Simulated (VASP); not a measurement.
Runs of VASP 6.6.1 on AlCo. The structure is that of space group Pm-3m (No. 221), or close to it. The cells are those of the table. 

```tsv
cell	further INCAR settings	gap on the mesh (eV)	pressure (GPa)
a = 2.937, b = 2.937, c = 2.852 Å, 2 atoms	ALGO = Fast; EDIFF = 1e-06; NBANDS = 13	none	-9.4
a = 2.895, b = 2.895, c = 2.852 Å, 2 atoms	ALGO = Fast; EDIFF = 1e-07; NBANDS = 13	none	(a)
a = 3.002, b = 3.002, c = 2.852 Å, 2 atoms	ALGO = Fast; EDIFF = 1e-07; NBANDS = 13	none	-14.5
a = 2.766, b = 2.766, c = 2.852 Å, 2 atoms	ALGO = Fast; EDIFF = 1e-07; NBANDS = 13	none	(c)
a = 2.724, b = 2.724, c = 2.852 Å, 2 atoms	ALGO = Fast; EDIFF = 1e-07; NBANDS = 13	none	(b)
a = 3.023, b = 3.023, c = 2.852 Å, 2 atoms	ALGO = Fast; EDIFF = 1e-06; NBANDS = 13	none	-16.1
a = 2.980, b = 2.980, c = 2.852 Å, 2 atoms	ALGO = Fast; EDIFF = 1e-07; NBANDS = 13	none	-12.8
a = 2.809, b = 2.809, c = 2.852 Å, 2 atoms	ALGO = Fast; EDIFF = 1e-06; NBANDS = 13	none	5.5
```

Alike in all rows: task single point; level PBE; potentials or basis VASP PAW PBE potentials, release 64 (Al, Co); no spin polarisation; k mesh 22 × 22 × 22; cutoff (eV) 520; smearing gaussian 0.15 eV.

Q: Fill in the values left out.

A: (a) -5.0; (b) 20.0; (c) 12.2.

Caveats: the run has no spin polarisation; the cell stands under tension (at least some runs); the cell stands under pressure (at least some runs).

A gap of «none» marks levels without a gap at the run's occupations.

Timing: 8 timed runs behind this (PBE single point; inputs of 2 atoms) took 90 s to 4.1 min of wall time each (median 3.4 min), on one MPI rank of AMD EPYC 7R13 (Zen 3) or Intel Xeon 6975P-C (Granite Rapids). Launch command: `mpirun -np 1 vasp_std > vasp.out`. The hosts were shared, so the times are rough.
